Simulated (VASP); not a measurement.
Wanted: the native input for a VASP 6.6.1 run.

* Task: single point
* Functional: PBE
* Potentials or basis: VASP PAW PBE potentials, release 64 (O, V_sv, Sr_sv, Ni)
* Cutoff: 520 eV
* k mesh: 5 × 5 × 5
* Occupations: fermi-dirac, width 0.1 eV
* Spin: no spin polarisation
* Dipole correction: no
* Further INCAR settings: ALGO = Normal; EDIFF = 1e-06; NBANDS = 50

The structure of Sr2VNiO6 lies in POSCAR:

```
Sr2VNiO6
1.0
    0.0000000000      5.5436650000      0.0000000000
    5.5436650000      0.0000000000      0.0000000000
    2.7718320000      2.7718320000     -3.9469840000
O V Sr Ni
6 1 2 1
Direct
    0.2270000000      0.2890000000      0.0000000000
    0.2890000000      0.7730000000      0.0000000000
    0.7730000000      0.7110000000      0.0000000000
    0.7110000000      0.2270000000      0.0000000000
    0.2550000000      0.2550000000      0.4900000000
    0.7450000000      0.7450000000      0.5100000000
    0.5000000000      0.5000000000      0.0000000000
    0.7500000000      0.2500000000      0.5000000000
    0.2500000000      0.7500000000      0.5000000000
    0.0000000000      0.0000000000      0.0000000000
```

These files were run (other wordings do the same):

INCAR

```
SYSTEM = Sr2VNiO6
PREC = Accurate
ENCUT = 520
EDIFF = 1E-6
ISMEAR = -1
SIGMA = 0.1
LREAL = .False.
LASPH = .True.
NELM = 60
ALGO = Normal
ISIF = 2
LWAVE = .False.
LCHARG = .True.
GGA = PE
LELF = .True.
LVHAR = .True.
NBANDS = 50
```

KPOINTS

```
Automatic mesh
0
Gamma
  5 5 5
  0 0 0
```

Potentials or basis: VASP PAW PBE potentials, release 64 (O, V_sv, Sr_sv, Ni).

Launch:

```sh
$ cat potpaw_PBE.64/O/POTCAR potpaw_PBE.64/V_sv/POTCAR potpaw_PBE.64/Sr_sv/POTCAR potpaw_PBE.64/Ni/POTCAR > POTCAR
$ mpirun -np 1 vasp_std > vasp.out
```

Results of the run:

| Item | Value |
| --- | --- |
| Pressure | -7.6 GPa |
| Largest force | 0.199 eV/Å |
| Band gap on the k mesh | zero (an odd number of electrons rules out a gap without spin polarisation) |

Caveat: the cell stands under tension; an odd number of electrons without spin polarisation forces a metal; a magnetic or distorted state may lie lower; the run has no spin polarisation; semilocal functionals often make such compounds metallic where correlation or magnetic order opens a gap, which also shifts bond lengths.

Run time: 4.9 min on 1 thread of AMD EPYC 7R13, with other jobs on the host, peak memory 0.3 GiB.
